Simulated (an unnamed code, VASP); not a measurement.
# One calculation of SnTe3C, two programs

File INCAR:

```
PREC = Accurate
ENCUT = 520
EDIFF = 1E-7
ISMEAR = -1
SIGMA = 0.15
LREAL = False
LASPH = True
NELM = 60
ALGO = Normal
ISIF = 2
LWAVE = False
LCHARG = True
GGA = CA
LELF = True
LVHAR = True
NBANDS = 26
```

Contents of KPOINTS:

```
Automatic mesh
0
Gamma
  8 8 8
```

Contents of POSCAR:

```
SnTe3C
1.0
    4.7610000000      0.0000000000      0.0000000000
    0.0000000000      4.7610000000      0.0000000000
    0.0000000000      0.0000000000      4.7610000000
Sn C Te
1 1 3
Direct
    0.0000000000      0.0000000000      0.0000000000
    0.5000000000      0.5000000000      0.5000000000
    0.5000000000      0.5000000000      0.0000000000
    0.5000000000      0.0000000000      0.5000000000
    0.0000000000      0.5000000000      0.5000000000
```

Input for the unnamed code:

```yaml
crystal:
  lattice:
    - [4.761, 0.0, 0.0]
    - [0.0, 4.761, 0.0]
    - [0.0, 0.0, 4.761]
  atoms:
    - { symbol: Sn, position: [0.0, 0.0, 0.0] }
    - { symbol: C, position: [0.5, 0.5, 0.5] }
    - { symbol: Te, position: [0.5, 0.5, 0.0] }
    - { symbol: Te, position: [0.5, 0.0, 0.5] }
    - { symbol: Te, position: [0.0, 0.5, 0.5] }
kpoints:
  mp_grid: { grid: [8, 8, 8] }
hamiltonian:
  xc: lda
scf:
  occupations: { method: fermi_dirac, width: 0.15 }
output:
  forces: true
  eigenvalues: true
  stress: true
accuracy: high
```

Alike in both runs: task single point; functional LDA; k mesh 8 × 8 × 8; occupations fermi-dirac, width 0.15 eV; no spin polarisation.

```csv
,VASP,unnamed code
version,VASP 6.6.1,unnamed code
potentials or method,"VASP PAW LDA potentials, release 64 (Sn_d, C, Te)","scalar-relativistic, plane waves, PAW"
plane-wave cutoff (eV),520,420
valence electrons in the cell,36,66
```

```csv
,VASP,unnamed code,unnamed code less VASP
gap on the k mesh at the Fermi level (eV),none,none,-
pressure (GPa),2.2,2.2,-0.04
```

LDA's correlation is that of Perdew and Zunger in VASP and of Perdew and Wang (1992) in the unnamed code. A gap of «none» marks a metal or a gap that the smearing closes. VASP's potentials hold 36 valence electrons a cell and the unnamed code's 66, so a difference there can come from the potentials and not from the codes.

Neither program's run includes spin-orbit coupling.

Time and hardware:

|  | unnamed code | VASP |
| --- | --- | --- |
| wall time | 12 s | not given |
| run on | 1 thread | 1 core |
| processor | Arm Neoverse V2 | AMD EPYC 7R43 (Zen 3) |
| launch command | `dft run input.yaml --threads 1 --pin off --max-ram 2560MiB --backend cpu --events-out ev --progress --plain --runs-dir out` | `mpirun -np 1 vasp_std > vasp.out` |

Each run was timed once on a shared host, so it is rough. A time includes anything else that the run computed. The unnamed code was a development build.
